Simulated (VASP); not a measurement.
# In11Ga5As16 (P1) in VASP: single point with PBEsol

Aim: the single point of In11Ga5As16 with PBEsol.

Everything below comes from runs of VASP 6.6.1. Logs are shortened: lines on timing, memory, paths and dates and some standing lists are left out, and cuts for length are marked.

## 1. The cell of the first run

The typed cell holds 64 atoms: a = 11.921 Å, b = 11.921 Å, c = 11.921 Å, α = 90.00°, β = 90.00°, γ = 90.00°.

## 2. Single point, PBEsol

Contents of INCAR:

```
SYSTEM = In11Ga5As16
PREC = Accurate
ENCUT = 520
EDIFF = 1E-6
ISMEAR = -1
SIGMA = 0.05
LREAL = Auto
LASPH = .True.
NELM = 100
ALGO = Normal
ISIF = 2
LWAVE = .False.
LCHARG = .True.
GGA = PS
LELF = .True.
LVHAR = .True.
NBANDS = 326
NCORE = 4
```

Contents of KPOINTS:

```
Automatic mesh
0
Gamma
  1 1 1
  0.5 0.5 0.5
```

Contents of POSCAR:

```
In11Ga5As16
1.0
   11.9209667429      0.0000000000      0.0000000000
    0.0000000000     11.9209667429      0.0000000000
    0.0000000000      0.0000000000     11.9209667429
Ga In As
10 22 32
Direct
    0.9997400000      0.0036660000      0.9985200000
    0.0006820000      0.4987740000      0.9978430000
    0.2468230000      0.7503240000      0.5075400000
    0.2419180000      0.9982200000      0.7511880000
    0.2430540000      0.5027200000      0.7504510000
    0.7557450000      0.0028670000      0.2470280000
    0.7550830000      0.4979500000      0.2482220000
    0.9954920000      0.2495700000      0.2450060000
    0.0046210000      0.2501310000      0.7553190000
    0.0063430000      0.7502410000      0.7532180000
    0.0016710000      0.9994760000      0.5027890000
    0.0021620000      0.4985300000      0.5025890000
    0.4994360000      0.9989550000      0.0002170000
    0.4981370000      0.9976300000      0.5004020000
    0.5005470000      0.4994620000      0.0008970000
    0.4973930000      0.5025920000      0.5003750000
    0.2420000000      0.2497910000      0.9961160000
    0.2450400000      0.2496280000      0.5046890000
    0.2436110000      0.7496890000      0.9939770000
    0.7579800000      0.2501780000      0.0042170000
    0.7542920000      0.2493490000      0.4962330000
    0.7564880000      0.7498230000      0.0024980000
    0.7523380000      0.7496220000      0.4980020000
    0.2453010000      0.9992970000      0.2508290000
    0.2454400000      0.4992910000      0.2510280000
    0.7565830000      0.9992650000      0.7525540000
    0.7572970000      0.4993730000      0.7527290000
    0.9977380000      0.7495200000      0.2479010000
    0.5052770000      0.2499130000      0.2508120000
    0.4942230000      0.2495480000      0.7498760000
    0.5029950000      0.7499220000      0.2534800000
    0.4923890000      0.7497040000      0.7480330000
    0.1114700000      0.1249940000      0.1244160000
    0.1230950000      0.1255910000      0.6393110000
    0.1176080000      0.6188090000      0.1169820000
    0.1292410000      0.6310960000      0.6316910000
    0.6330270000      0.1187820000      0.1292970000
    0.6262400000      0.1245740000      0.6250340000
    0.6335990000      0.6182400000      0.1316150000
    0.6264370000      0.6255320000      0.6265760000
    0.3736030000      0.3720060000      0.1249540000
    0.3646410000      0.3836640000      0.6312300000
    0.3724400000      0.8715200000      0.1243010000
    0.3591820000      0.8773110000      0.6260120000
    0.8829520000      0.3827120000      0.1289580000
    0.8842420000      0.3646980000      0.6324310000
    0.8779770000      0.8892520000      0.1235450000
    0.8832330000      0.8649920000      0.6317450000
    0.3737060000      0.1270130000      0.3761870000
    0.3650910000      0.1161520000      0.8695560000
    0.3652550000      0.6333260000      0.3831360000
    0.3668110000      0.6170250000      0.8698970000
    0.8779490000      0.1237990000      0.3628370000
    0.8890380000      0.1274890000      0.8762320000
    0.8704670000      0.6171630000      0.3697780000
    0.8907870000      0.6263270000      0.8764420000
    0.1163030000      0.3647350000      0.3689040000
    0.1177120000      0.3827310000      0.8689650000
    0.1292870000      0.8655960000      0.3829730000
    0.1166570000      0.8827220000      0.8715390000
    0.6325340000      0.3836020000      0.3700900000
    0.6269630000      0.3719360000      0.8763690000
    0.6354120000      0.8840000000      0.3689540000
    0.6249420000      0.8716470000      0.8746740000
```

Potentials or basis: VASP PAW PBE potentials, release 64 (Ga_d, In_d, As).

The run is started by

```sh
$ cat potpaw_PBE.64/Ga_d/POTCAR potpaw_PBE.64/In_d/POTCAR potpaw_PBE.64/As/POTCAR > POTCAR
$ mpirun -np 4 vasp_std > vasp.out
```

OUTCAR:

```text
SYSTEM = In11Ga5As16
   PREC = Accurate
   ENCUT = 520
   EDIFF = 1E-6
   ISMEAR = -1
   LREAL = Auto
   LASPH = .True.
   NELM = 100
   ISIF = 2
   GGA = PS

 ion  position               nearest neighbor table
   1  1.000  0.004  0.999-  54 2.46  33 2.47  47 2.49  60 2.51
   2  0.001  0.499  0.998-  35 2.45  56 2.47  58 2.49  45 2.52
   3  0.247  0.750  0.508-  59 2.46  44 2.47  51 2.48  36 2.49
   4  0.242  0.998  0.751-  34 2.47  50 2.47  60 2.49  44 2.50
   5  0.243  0.503  0.750-  52 2.46  42 2.48  36 2.49  58 2.50
   6  0.756  0.003  0.247-  37 2.45  53 2.47  47 2.47  63 2.49
[... 56 lines left out ...]
  63  0.635  0.884  0.369-   6 2.49  23 2.62  31 2.63  14 2.64
  64  0.625  0.872  0.875-  13 2.60  32 2.62  22 2.62  26 2.63

  LATTYP: Found a simple cubic cell.
 ALAT       =    11.9209667429

  Lattice vectors:

 A1 = (  11.9209667429,   0.0000000000,   0.0000000000)
 A2 = (   0.0000000000,  11.9209667429,   0.0000000000)
 A3 = (   0.0000000000,   0.0000000000,  11.9209667429)

Analysis of symmetry for initial positions (statically):
=====================================================================
 Subroutine PRICEL returns:
 Original cell was already a primitive cell.

 Routine SETGRP: Setting up the symmetry group for a
 simple cubic supercell.

 Subroutine GETGRP returns: Found  1 space group operations
 (whereof  1 operations were pure point group operations)
 out of a pool of 48 trial point group operations.

The static configuration has the point symmetry C_1 .

Analysis of symmetry for dynamics (positions and initial velocities):
=====================================================================
 Subroutine PRICEL returns:
 Original cell was already a primitive cell.

 Routine SETGRP: Setting up the symmetry group for a
 simple cubic supercell.

 Subroutine GETGRP returns: Found  1 space group operations
 (whereof  1 operations were pure point group operations)
 out of a pool of 48 trial point group operations.

The dynamic configuration has the point symmetry C_1 .

 Subroutine INISYM returns: Found  1 space group operations
 (whereof  1 operations are pure point group operations),
 and found     1 'primitive' translations

----------------------------------------------------------------------------------------

                                     Primitive cell

  volume of cell :    1694.0820

  direct lattice vectors                    reciprocal lattice vectors
    11.920966743  0.000000000  0.000000000     0.083885814  0.000000000  0.000000000
     0.000000000 11.920966743  0.000000000     0.000000000  0.083885814  0.000000000
     0.000000000  0.000000000 11.920966743     0.000000000  0.000000000  0.083885814

  length of vectors
    11.920966743 11.920966743 11.920966743     0.083885814  0.083885814  0.083885814

  position of ions in fractional coordinates (direct lattice)
     0.999740000  0.003666000  0.998520000
     0.000682000  0.498774000  0.997843000
     0.246823000  0.750324000  0.507540000
     0.241918000  0.998220000  0.751188000
     0.243054000  0.502720000  0.750451000
     0.755745000  0.002867000  0.247028000
[... 56 lines left out ...]
     0.635412000  0.884000000  0.368954000
     0.624942000  0.871647000  0.874674000

  ion indices of the primitive-cell ions
   primitive index   ion index
                 1           1
                 2           2
                 3           3
                 4           4
                 5           5
                 6           6
[... 56 lines left out ...]
                63          63
                64          64

----------------------------------------------------------------------------------------

 KPOINTS: Automatic mesh

Automatic generation of k-mesh.
 Grid dimensions read from file:
 generate k-points for:    1    1    1

 Generating k-lattice:

  Cartesian coordinates                     Fractional coordinates (reciprocal lattice)
     0.083885814  0.000000000  0.000000000     1.000000000  0.000000000  0.000000000
     0.000000000  0.083885814  0.000000000     0.000000000  1.000000000  0.000000000
     0.000000000  0.000000000  0.083885814     0.000000000  0.000000000  1.000000000

  Length of vectors
     0.083885814  0.083885814  0.083885814

  Shift w.r.t. Gamma in fractional coordinates (k-lattice)
     0.500000000  0.500000000  0.500000000

 Subroutine IBZKPT returns following result:
 ===========================================

 Found      1 irreducible k-points:

 Following reciprocal coordinates:
            Coordinates               Weight
  0.500000  0.500000  0.500000      1.000000
   k-points           NKPTS =      1   k-points in BZ     NKDIM =      1   number of bands    NBANDS=    326
   number of dos      NEDOS =    301   number of ions     NIONS =     64
   total plane-waves  NPLWV = 729000
   dimension x,y,z NGX =    90 NGY =   90 NGZ =   90
   dimension x,y,z NGXF=   180 NGYF=  180 NGZF=  180
   ions per type =              10  22  32
   NGX,Y,Z   is equivalent  to a cutoff of  12.55, 12.55, 12.55 a.u.
   NGXF,Y,Z  is equivalent  to a cutoff of  25.10, 25.10, 25.10 a.u.
 SYSTEM =  In11Ga5As16
   PREC   = accura    normal or accurate (medium, high low for compatibility)
   ISTART =      0    job   : 0-new  1-cont  2-samecut
   ICHARG =      2    charge: 1-file 2-atom 10-const
   ISPIN  =      1    spin polarized calculation?
   LNONCOLLINEAR =      F non collinear calculations
   LSORBIT =      F    spin-orbit coupling
   LASPH  =      T    aspherical Exc in radial PAW
   ENCUT  =  520.0 eV  38.22 Ry    6.18 a.u.  22.17 22.17 22.17*2*pi/ulx,y,z
   NELM   =    100;   NELMIN=  2; NELMDL= -5     # of ELM steps
   EDIFF  = 0.1E-05   stopping-criterion for ELM
   LREAL  =      T    real-space projection
   EDIFFG = 0.1E-04   stopping-criterion for IOM
   NSW    =      0    number of steps for IOM
   IBRION =     -1    ionic relax: 0-MD 1-quasi-New 2-CG
   NFREE  =      0    steps in history (QN), initial steepest desc. (CG)
   ISIF   =      2    stress and relaxation
   ISYM   =      2    0-nonsym 1-usesym 2-fastsym
   POTIM  = 0.5000    time-step for ionic-motion
   TEBEG  =    0.0;   TEEND  =   0.0 temperature during run
   PSTRESS=    0.0 pullay stress
   NELECT =     576.0000    total number of electrons
   NUPDOWN=      -1.0000    fix difference up-down
   EMIN   =  10.00;   EMAX   =-10.00  energy-range for DOS
   EFERMI =   0.00;   METHOD = LEGACY
   ISMEAR =    -1;   SIGMA  =   0.05  broadening in eV -4-tet -1-fermi 0-gaus
   EFERMI_NEDOS =   21; number of points for ismear=-14 and -15
   IALGO  =     38    algorithm
   IMIX   =      4    mixing-type and parameters
     AMIX     =   0.40;   BMIX     =  1.00
     AMIX_MAG =   1.60;   BMIX_MAG =  1.00
  volume/ion in A,a.u.               =      26.47       178.63
  Fermi-wavevector in a.u.,A,eV,Ry     =   1.142626  2.159250 17.763694  1.305595
  Thomas-Fermi vector in A             =   2.279324
   LORBIT       =      0    0 simple, 1 ext, 2 COOP (PROOUT), +10 PAW based schemes
   GGA     = PS    functional components
   LHFCALC =     F    Hartree Fock is set to
   AEXX    =    0.0000 exact exchange contribution
   IVDW    =     0    specifies the selected vdW correction
   LEPSILON=     F    determine dielectric tensor
   LRPA    =     F    only Hartree local field effects (RPA)
 non-spin polarized calculation
  energy-cutoff  :      520.00
  volume of cell :     1694.08
 maximum number of plane-waves:     45536
 NGX is ok and might be reduce to    90

 number of electron     576.0000064 magnetization

 Free energy of the ion-electron system (eV)
  ---------------------------------------------------
  ext. energy  EPLUGINS =         0.00000000
  ---------------------------------------------------
  free energy    TOTEN  =      -272.44718749 eV

  energy without entropy =     -272.44718057  energy(sigma->0) =     -272.44718403

 E-fermi :   4.3955     XC(G=0):  -9.3360

 val. band max:        3.6928550884   @ k =   0.5000   0.5000   0.5000
 cond. band min:       5.0744692919   @ k =   0.5000   0.5000   0.5000
 fundamental gap:      1.3816142034
 Fermi energy:         4.3955098757

 k-point     1 :       0.5000    0.5000    0.5000
  band No.  band energies     occupation
      1     -10.7417      2.00000
      2     -10.7352      2.00000
      3     -10.7287      2.00000
      4     -10.7275      2.00000
      5     -10.7246      2.00000
      6     -10.7226      2.00000
[... 292 lines left out ...]
    299       6.0378      0.00000
    300       6.0517      0.00000
 [bands above 300 left out]

------------------------ aborting loop because EDIFF is reached ----------------------------------------

  FORCE on cell =-STRESS in cart. coord.  units (eV):
  Direction    XX          YY          ZZ          XY          YZ          ZX
  --------------------------------------------------------------------------------------
  -------------------------------------------------------------------------------------
  Total        1.6814843      0.7831703      1.1873534     -0.0223930     -0.0057512      0.3786661
  in kB        1.5902631      0.7406830      1.1229389     -0.0211782     -0.0054392      0.3581233
  external PRESSURE =       1.1512950 kB  Pullay stress =       0.0000000 kB

 VOLUME and BASIS-vectors are now :
 -----------------------------------------------------------------------------
  energy-cutoff  :      520.00
  volume of cell :     1694.08
      direct lattice vectors                 reciprocal lattice vectors
    11.920966743  0.000000000  0.000000000     0.083885814  0.000000000  0.000000000
     0.000000000 11.920966743  0.000000000     0.000000000  0.083885814  0.000000000
     0.000000000  0.000000000 11.920966743     0.000000000  0.000000000  0.083885814

 POSITION                                       TOTAL-FORCE (eV/Angst)
 -----------------------------------------------------------------------------------
     11.91787      0.04370     11.90332         0.001098     -0.002485      0.001020
      0.00813      5.94587     11.89525         0.000021     -0.001781      0.004250
      2.94237      8.94459      6.05037         0.002556     -0.001416      0.001375
      2.88390     11.89975      8.95489         0.000326     -0.001990     -0.002854
      2.89744      5.99291      8.94610         0.001154     -0.004813      0.002498
      9.00921      0.03418      2.94481        -0.001789     -0.003492     -0.000906
[... 56 lines left out ...]
      7.57473     10.53813      4.39829         0.000962     -0.003026      0.000832
      7.44991     10.39087     10.42696         0.002291     -0.000811     -0.001953
 -----------------------------------------------------------------------------------
    total drift:                               -0.025284      0.018406     -0.011174

  FREE ENERGIE OF THE ION-ELECTRON SYSTEM (eV)
  ---------------------------------------------------
  free  energy   TOTEN  =      -272.4471874927 eV

  energy  without entropy=     -272.4471805684  energy(sigma->0) =     -272.44718403
```

It took 9.1 min on 4 MPI ranks of Oxide Virtual Turin-like, shared host; peak memory 0.49 GiB.

What came out:

- Free energy: -272.4472 eV
- Pressure: 0.1 GPa
- Largest force: 0.039 eV/Å
- Band gap on the k mesh: 1.38 eV

Forces on the atoms (eV/Å):
```
Ga   0.001 -0.002  0.001
Ga   0.000 -0.002  0.004
Ga   0.003 -0.001  0.001
Ga   0.000 -0.002 -0.003
Ga   0.001 -0.005  0.002
Ga  -0.002 -0.003 -0.001
Ga   0.001 -0.004 -0.001
Ga   0.004  0.001 -0.002
Ga   0.003 -0.004  0.001
Ga   0.001  0.002  0.002
In   0.002 -0.005 -0.002
In   0.012 -0.020  0.009
In   0.012  0.014 -0.008
In   0.000 -0.005  0.009
In  -0.015  0.013 -0.014
In  -0.012  0.013  0.007
In  -0.005  0.004  0.004
In  -0.005 -0.002  0.007
In   0.001  0.004  0.005
In  -0.002 -0.006 -0.001
In  -0.004  0.004 -0.009
In   0.005  0.005  0.015
In   0.001 -0.008 -0.009
In  -0.002 -0.002 -0.012
In  -0.002 -0.005 -0.013
In   0.001 -0.007 -0.001
In   0.007 -0.007 -0.009
In  -0.013  0.011 -0.009
In  -0.011 -0.003  0.031
In   0.015  0.034  0.011
In  -0.006  0.004 -0.015
In  -0.002 -0.001  0.002
As  -0.001  0.010  0.006
As  -0.001 -0.002 -0.001
As   0.006 -0.003  0.000
As  -0.008 -0.002 -0.005
As   0.000 -0.003 -0.003
As   0.010  0.001 -0.002
As  -0.001 -0.013 -0.002
As   0.003  0.001  0.000
As   0.003 -0.001  0.002
As   0.002  0.000 -0.003
As   0.000 -0.003  0.006
As   0.005  0.001  0.008
As   0.001  0.000 -0.001
As  -0.008 -0.002  0.002
As  -0.003  0.000 -0.002
As   0.001 -0.001  0.003
As   0.003  0.003  0.001
As   0.003 -0.002  0.001
As  -0.007 -0.001  0.007
As   0.003 -0.001 -0.002
As   0.002  0.000 -0.008
As  -0.002  0.003 -0.009
As   0.001 -0.002 -0.002
As  -0.003  0.010 -0.003
As  -0.003 -0.001  0.000
As  -0.002  0.002  0.005
As   0.004 -0.001  0.001
As   0.001 -0.001  0.001
As  -0.001  0.000 -0.003
As   0.002 -0.002  0.001
As   0.001 -0.003  0.001
As   0.002 -0.001 -0.002
```

Levels at points of the mesh, in eV from the valence-band top:
| k point | band 285 | band 286 | band 287 | band 288 | band 289 | band 290 | band 291 | band 292 |
| --- | --- | --- | --- | --- | --- | --- | --- | --- |
| (0.50, 0.50, 0.50) | -0.06 | -0.05 | -0.02 | 0.00 | 1.38 | 1.41 | 1.51 | 1.55 |

Caveat: the PAW data sets were made with another functional, which shifts forces and pressure a little; spin-orbit coupling is left out, which moves the levels of the heavy elements; a shifted mesh leaves out Γ, where band edges can lie.
